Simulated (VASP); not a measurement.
Runs of VASP 6.6.1 on Be. The structure is that of space group P6_3/mmc (No. 194), or close to it. The cells are those of the table. 

```tsv
task	cell	gap on the mesh (eV)	pressure (GPa)
single point	a = 2.332, b = 2.332, c = 3.660 Å, angles 90.0, 90.0, 120.0°, 2 atoms	none	-9.0
single point	a = 2.190, b = 2.190, c = 3.465 Å, angles 90.0, 90.0, 120.0°, 2 atoms	none	13.7
single point	a = 2.215, b = 2.215, c = 3.500 Å, angles 90.0, 90.0, 120.0°, 2 atoms	none	(a)
relaxation of shape and atoms at fixed volume	relaxed from a = 2.285, b = 2.285, c = 3.602 Å, angles 90.0, 90.0, 120.0°, 2 atoms	none	-3.3
single point	a = 2.263, b = 2.263, c = 3.567 Å, angles 90.0, 90.0, 120.0°, 2 atoms	none	0.2
```

Alike in all rows: level PBE; potentials or basis VASP PAW PBE potentials, release 64 (Be); no spin polarisation; k mesh 21 × 21 × 12; cutoff (eV) 600; smearing methfessel-paxton 0.2 eV.

Task: Fill in the values left out.

Result: (a) 8.6.

Caveats: the cell stands under pressure (at least some runs); the cell stands under tension (at least some runs).

A gap of «none» marks levels without a gap at the run's occupations.

Wall times with 2 atoms in the input: PBE single point (4 runs), 25 to 31 s each; PBE cell relaxation, 36 s. They ran on one MPI rank of Intel Xeon (Emerald Rapids) or Intel Xeon 8481C. Launch command: `mpirun -np 1 vasp_std > vasp.out`. The times give a sense of scale, and aren't a controlled comparison. The hosts were shared, so the times are rough.
